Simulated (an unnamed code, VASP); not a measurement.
# Be2Se: VASP beside the unnamed code

```
Be Se
1.0
    -1.87849    1.87849    3.08092
     1.87849   -1.87849    3.08092
     1.87849    1.87849   -3.08092
Be Se
2 1
Cartesian
  0.0000 0.0000 3.6540
  0.0000 0.0000 2.5079
  0.0000 0.0000 0.0000
```

Alike in both runs: task relaxation of cell and atoms; functional PBE; k mesh 6 × 6 × 6; occupations gaussian, width 0.1 eV; no spin polarisation.

|  | VASP | unnamed code |
| --- | --- | --- |
| version | VASP 6.6.1 | unnamed code |
| potentials or method | VASP PAW PBE potentials, release 64 (Be, Se), cutoff 600 eV | scalar-relativistic, plane waves, PAW |
| valence electrons in the cell | 10 | 20 |

|  | VASP | unnamed code | unnamed code less VASP |
| --- | --- | --- | --- |
| gap on the k mesh at the Fermi level, each at its own relaxed structure (eV) | 0.65 | 0.68 | +0.023 |
| relaxed volume (Å³/atom) | 22.56 | 22.65 | +0.088 |
| relaxed cell length with the largest relative difference (Å) | 4.513 | 4.517 | +0.0041 |

VASP's potentials hold 10 valence electrons a cell and the unnamed code's 20, so a difference there can come from the potentials and not from the codes.

Noted on VASP's run: the volume moved by over 15 %.

Cost of the runs:

|  | VASP | unnamed code |
| --- | --- | --- |
| wall time | not given | 29 s |
| run on | 1 core | 1 thread |
| processor | Intel Xeon 6975P-C (Granite Rapids) | Arm Neoverse V1 |
| launch command | `mpirun -np 1 vasp_std > vasp.out` | `dft run input.yaml --threads 1 --pin off --max-ram 2560MiB --backend cpu --events-out ev --progress --plain --runs-dir out` |

Each time is that of a single run on a shared host, so it is rough. The unnamed code's time covers its whole relaxation, of 16 steps. The unnamed code was a development build. These times show the scale of the cost.
